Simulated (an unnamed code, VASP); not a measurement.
# One calculation of Sb, two programs

```xyz
2
Lattice="4.0779 0.0000 0.0000 -2.0389 3.5315 0.0000 0.0000 0.0000 28.0000" Properties=species:S:1:pos:R:3 pbc="T T T"
Sb    0.0000    2.3544   14.8222
Sb    2.0389    1.1772   13.1778
```

Alike in both runs: functional PBE; dispersion D3(BJ); k mesh 6 × 6 × 1; occupations gaussian, width 0.1 eV; no spin polarisation.

The unnamed code relaxed the structure, and its values are those at the end. VASP's run is a single point on that final structure, the one shown.

|  | VASP | unnamed code |
| --- | --- | --- |
| version | VASP 6.6.1 | unnamed code |
| potentials or method | VASP PAW PBE potentials, release 64 (Sb) | scalar-relativistic, plane waves, PAW |
| plane-wave cutoff (eV) | 400 | 420 |
| valence electrons in the cell | 10 | 30 |

```tsv
	VASP	unnamed code	unnamed code less VASP
gap on the k mesh at the Fermi level (eV)	1.22	1.21	-0.006
least direct gap on the mesh (eV)	1.62	1.65	+0.027
rms of the force components (eV/Å)	0.051	0.001	-0.0504
```

VASP's potentials hold 10 valence electrons a cell and the unnamed code's 30, so a difference there can come from the potentials and not from the codes.

Neither program's run includes spin-orbit coupling.

Time and hardware:

- unnamed code: 14 s of wall time on 1 thread of an Intel Xeon 6975P-C (Granite Rapids), started by `dft run input.yaml --threads 1 --pin off --max-ram 3072MiB --backend cpu --events-out ev --progress --plain --runs-dir out`.

Each time is that of a single run on a host shared with other jobs, which can slow it. The unnamed code's time covers its whole relaxation, of 7 steps. The unnamed code was a development build.
